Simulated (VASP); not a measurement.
A run of VASP 6.6.1 is set up as follows.

The input INCAR:

```
PREC = Accurate
ENCUT = 400
EDIFF = 1E-6
ISMEAR = 0
SIGMA = 0.05
LREAL = F
LASPH = T
NELM = 120
ALGO = Normal
ISIF = 2
LWAVE = F
LCHARG = F
LDIPOL = T
IDIPOL = 3
DIPOL = 0.5 0.5 0.257
GGA = PE
IVDW = 12
NBANDS = 16
GGA_COMPAT = F
NELMDL = -8
```

File KPOINTS:

```
Automatic mesh
0
Gamma
  9 9 1
```

File POSCAR:

```
CdS
1.0
    4.2308685215      0.0000000000      0.0000000000
   -2.1154342607      3.6640396197      0.0000000000
    0.0000000000      0.0000000000     17.5113406786
Cd S
1 1
Direct
    0.3333333333      0.6666666667      0.2573001361
    0.6666666667      0.3333333333      0.2569763265
```

Potentials or basis: VASP PAW PBE potentials, release 64 (Cd, S).

The run is started by

```sh
$ cat potpaw_PBE.64/Cd/POTCAR potpaw_PBE.64/S/POTCAR > POTCAR
$ mpirun -np 1 vasp_std > vasp.out
```

**Question.** What does it give for the band gap on the k mesh?

**Answer.** 1.66 eV.

**Question.** What does it give for the dispersion energy per atom?

**Answer.** -0.131 eV.

The PBE+D3(BJ) single point behind this (2 atoms in its input) took 88 s (wall time) on one MPI rank of Intel Xeon 8481C. The host was shared with other jobs.
